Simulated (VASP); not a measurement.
Crystal: TaNbO.

```
CELL_PARAMETERS angstrom
2.95095 0.00000 0.00000
-0.03032 3.29797 0.00000
-0.42326 -0.38380 4.12507
ATOMIC_POSITIONS crystal
Ta 0.00000 0.00000 0.00000
Nb 0.50000 0.50000 0.50000
O 0.00000 0.00000 0.50000
```

- Program: VASP 6.6.1
- Task: relaxation of cell and atoms
- Functional: PBE
- Potentials or basis: VASP PAW PBE potentials, release 64 (Ta_pv, Nb_sv, O)
- Cutoff: 600 eV
- k mesh: 6 × 6 × 4
- Occupations: gaussian, width 0.1 eV
- Spin: no spin polarisation

At the start: pressure 8.4 GPa; volume 13.38 Å³/atom.

Task: Where does the relaxation end?

Result: Over 15 steps the energy falls by 123.1 meV/atom and the volume is 13.73 Å³/atom (+2.6 %); space group Pmmm (No. 47, to 0.05 Å).

The path:
```tsv
step	energy change (eV)	largest force (eV/Å)	pressure (GPa)	volume (Å³)
1	0.0000	0.0000	8.35	40.15
2	-0.1155	0.0000	-14.03	44.17
3	-0.1899	0.0000	-6.83	42.48
4	-0.2918	0.0000	4.10	40.51
5	-0.2999	0.0000	1.56	40.89
6	-0.3489	0.0000	0.63	41.03
7	-0.3578	0.0000	0.28	41.12
8	-0.3606	0.0000	0.35	41.09
9	-0.3607	0.0000	0.33	41.10
10	-0.3677	0.0000	-0.54	41.27
11	-0.3677	0.0000	-0.48	41.25
12	-0.3689	0.0000	0.73	41.04
13	-0.3689	0.0000	0.49	41.09
14	-0.3691	0.0000	-0.38	41.24
15	-0.3693	0.0000	-0.05	41.18
```

Final structure:
```
CELL_PARAMETERS angstrom
2.76881 0.00811 0.13003
-0.01765 3.40835 0.15230
-0.20341 -0.18692 4.34576
ATOMIC_POSITIONS crystal
Ta 0.00000 0.00000 0.00000
Nb 0.50000 0.50000 0.50000
O 0.00000 0.00000 0.50000
```

Caveat: the k points lie up to 0.38 Å⁻¹ apart in the final cell.

The PBE cell relaxation behind this (3 atoms in its input) needed 8.3 min on one MPI rank of Intel Xeon 6975P-C. Command: `mpirun -np 1 vasp_std > vasp.out`. The host was shared, so the time is rough.
